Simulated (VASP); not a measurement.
The system is LuAl3N4.

```
Lu Al N
1.0
     4.57504    0.00000    0.00000
     0.00000    4.57504    0.00000
     0.00000    0.00000    4.57504
Lu Al N
1 3 4
Direct
  0.00000 0.00000 0.00000
  0.50000 0.00000 0.50000
  0.50000 0.50000 0.00000
  0.00000 0.50000 0.50000
  0.50000 0.00000 0.00000
  0.50000 0.50000 0.50000
  0.00000 0.50000 0.00000
  0.00000 0.00000 0.50000
```

* Program: VASP 6.6.1
* Task: relaxation of cell and atoms
* Functional: PBE
* Potentials or basis: VASP PAW PBE potentials, release 64 (Lu, Al, N)
* Cutoff: 600 eV
* k mesh: 3 × 3 × 3
* Occupations: gaussian, width 0.15 eV
* Spin: no spin polarisation

At the start: pressure -24.4 GPa; volume 11.97 Å³/atom.

Question: Where does the relaxation end?

Answer: Over 3 steps the energy falls by 158.9 meV/atom and the volume is 10.18 Å³/atom (-14.9 %); space group Pm-3m (No. 221, to 0.1 Å) before and after.

Step by step:
| step | energy change (eV) | largest force (eV/Å) | pressure (GPa) | volume (Å³) |
| --- | --- | --- | --- | --- |
| 1 | 0.0000 | 0.0000 | -24.36 | 95.76 |
| 2 | -0.5447 | 0.0000 | 29.82 | 72.69 |
| 3 | -1.2711 | 0.0000 | -0.44 | 81.45 |

Final structure:
```
CELL_PARAMETERS angstrom
4.33481 0.00000 0.00000
0.00000 4.33481 0.00000
0.00000 0.00000 4.33481
ATOMIC_POSITIONS crystal
Lu 0.00000 0.00000 0.00000
Al 0.50000 0.00000 0.50000
Al 0.50000 0.50000 0.00000
Al 0.00000 0.50000 0.50000
N 0.50000 0.00000 0.00000
N 0.50000 0.50000 0.50000
N 0.00000 0.50000 0.00000
N 0.00000 0.00000 0.50000
```

Caveat: the k points lie up to 0.48 Å⁻¹ apart in the final cell.

Cost: the PBE cell relaxation behind this (8 atoms in its input) needed 3.1 min of wall time on one MPI rank of Intel Xeon 8481C. Launch command: `mpirun -np 1 vasp_std > vasp.out`. The host was shared, so the time is rough.
